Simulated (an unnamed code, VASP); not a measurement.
## Zn: VASP beside the unnamed code

File INCAR:

```
PREC     = Accurate       # precision mode
ENCUT    = 520            # plane-wave cutoff, eV
EDIFF    = 1E-6           # SCF threshold, eV
ISMEAR   = 0              # smearing method
SIGMA    = 0.1            # smearing width, eV
LREAL    = F              # projectors in reciprocal space
LASPH    = T              # aspherical terms in the spheres
NELM     = 80             # most SCF steps
ALGO     = Fast           # electronic algorithm
ISIF     = 2              # what is computed and relaxed
LWAVE    = F              # write WAVECAR
LCHARG   = T              # write CHGCAR
LELF     = T              # ELF
LVHAR    = T            
NBANDS   = 19             # bands
```

The input KPOINTS:

```
Automatic mesh
0
Gamma
  9 9 4
```

Contents of POSCAR:

```
Zn
1.0
    2.6143598000      0.0000000000      0.0000000000
   -1.3071799000      2.2641020000      0.0000000000
    0.0000000000      0.0000000000      4.8731610200
Zn
2
Direct
    0.3333333300      0.6666666700      0.2500000000
    0.6666666700      0.3333333300      0.7500000000
```

Input for the unnamed code:

```yaml
crystal:
  lattice:
    - [2.6143598, 0.0, 0.0]
    - [-1.3071799, 2.264102, 0.0]
    - [0.0, 0.0, 4.87316102]
  atoms:
    - { symbol: Zn, position: [0.33333333, 0.66666667, 0.25] }
    - { symbol: Zn, position: [0.66666667, 0.33333333, 0.75] }
basis:
  ecutwfc: 420
kpoints:
  mp_grid: { grid: [9, 9, 4] }
hamiltonian:
  xc: lda
  pseudopotentials: { kind: paw, paw: { folder: soft_1 } }
scf:
  occupations: { method: gaussian, width: 0.1 }
output:
  forces: true
  stress: true
  eigenvalues: true
```

Alike in both runs: task single point; functional LDA; k mesh 9 × 9 × 4; occupations gaussian, width 0.1 eV; no spin polarisation.

|  | VASP | unnamed code |
| --- | --- | --- |
| version | VASP 6.6.1 | unnamed code |
| potentials or method | VASP PAW LDA potentials, release 64 (Zn), cutoff 520 eV | scalar-relativistic, plane waves, PAW |
| valence electrons in the cell | 24 | 24 |

The unnamed code gave:

```
gap on the k mesh at the Fermi level (eV)                     : none
pressure (GPa)                                                : -5.6
traceless stress, the component that is largest in VASP (GPa) : 0.91
```

Q: What did VASP give for the same quantities?

A: gap on the k mesh at the Fermi level (eV): none; pressure (GPa): -4.8; traceless stress, the component that is largest in VASP (GPa): 0.55.

LDA's correlation is that of Perdew and Zunger in VASP and of Perdew and Wang (1992) in the unnamed code. A gap of «none» marks a metal or a gap that the smearing closes.

Cost of the runs:

- unnamed code: 1.1 s of wall time on 4 threads of an Arm Neoverse V2, started by `dft run input.yaml --threads 4 --pin off --max-ram 10240MiB --backend cpu --events-out ev --progress --plain --runs-dir out`.

Each time is that of a single run on a host shared with other jobs, which can slow it. A run may also have computed things that aren't shown. The unnamed code was a development build. These times show the scale of the cost.
